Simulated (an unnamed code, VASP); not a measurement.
**One calculation of W, two programs**

INCAR

```
PREC     = Accurate       # precision mode
ENCUT    = 400            # plane-wave cutoff, eV
EDIFF    = 1E-6           # SCF threshold, eV
ISMEAR   = 1              # smearing method
SIGMA    = 0.1            # smearing width, eV
LREAL    = F              # projectors in reciprocal space
LASPH    = T              # aspherical terms in the spheres
NELM     = 120            # most SCF steps
ALGO     = Normal         # electronic algorithm
ISIF     = 2              # what is computed and relaxed
LWAVE    = F              # write WAVECAR
LCHARG   = F              # write CHGCAR
LDIPOL   = T            
IDIPOL   = 3            
DIPOL    = 0.5 0.5 0.634
GGA      = PE             # functional
NBANDS   = 51             # bands
GGA_COMPAT= F            
NELMDL   = -8
```

Contents of KPOINTS:

```
Automatic mesh
0
Gamma
  12 12 1
```

POSCAR

```
W
1.0
    2.8674682476     -0.0000000080      0.0000000000
   -0.9558227568      2.7034749876      0.0000000000
    0.0000000000      0.0000000000     32.9860907007
W
6
Direct
    0.5000000000      0.5000000000      0.4695848583
    0.0000000000      0.0000000000      0.5348850990
    0.5000000000      0.5000000000      0.6006194293
    0.0000000000      0.0000000000      0.6667678783
    0.5000000000      0.5000000000      0.7331732180
    0.0000000000      0.0000000000      0.7960082587
```

Input for the unnamed code:

```yaml
crystal:
  lattice:
    - [2.8674682476, -8.0e-09, 0.0]
    - [-0.9558227568, 2.7034749876, 0.0]
    - [0.0, 0.0, 32.9860907007]
  atoms:
    - { symbol: W, position: [0.5, 0.5, 0.4695848583] }
    - { symbol: W, position: [0.0, 0.0, 0.534885099] }
    - { symbol: W, position: [0.5, 0.5, 0.6006194293] }
    - { symbol: W, position: [0.0, 0.0, 0.6667678783] }
    - { symbol: W, position: [0.5, 0.5, 0.733173218] }
    - { symbol: W, position: [0.0, 0.0, 0.7960082587] }
basis:
  ecutwfc: 420
kpoints:
  mp_grid: { grid: [12, 12, 1] }
hamiltonian:
  xc: pbe
  pseudopotentials: { kind: paw, paw: { folder: soft_1 } }
scf:
  occupations: { method: methfessel_paxton, width: 0.1 }
  n_extra_bands: 10
  max_iter: 160
output:
  forces: true
  eigenvalues: true
  write_density: true
  write_potential: true
  elf: true
  volumetric_format: npy
efield:
  axis: 3
  dipole_correction: true
```

Alike in both runs: task single point; functional PBE; k mesh 12 × 12 × 1; occupations methfessel-paxton of order 1, width 0.1 eV; no spin polarisation.

```csv
,VASP,unnamed code
version,VASP 6.6.1,unnamed code
potentials or method,"VASP PAW PBE potentials, release 64 (W_sv)","scalar-relativistic, plane waves, PAW"
plane-wave cutoff (eV),400,420
valence electrons in the cell,84,84
```

|  | VASP | unnamed code | unnamed code less VASP |
| --- | --- | --- | --- |
| gap on the k mesh at the Fermi level (eV) | none | none | - |
| rms of the force components (eV/Å) | 0.231 | 0.233 | +0.0023 |

Atom by atom the forces differ by 0.010 eV/Å (rms over components). A gap of «none» marks a metal or a gap that the smearing closes. The unnamed code's warnings: xc potential rough in thin density.

Neither program's run includes spin-orbit coupling.

Cost of the runs:

|  | unnamed code | VASP |
| --- | --- | --- |
| wall time | 5.3 s | not given |
| run on | 4 threads | 1 core |
| processor | AMD EPYC 9R45 (Zen 5) | virtual AMD Turin |
| launch command | `dft run input.yaml --threads 4 --pin off --max-ram 11264MiB --backend cpu --events-out ev --progress --plain --runs-dir out` | `mpirun -np 1 vasp_std > vasp.out` |

Each time is that of a single run on a host shared with other jobs, which can slow it. A run may also have computed things that aren't shown. The unnamed code was a development build. These times show the scale of the cost.
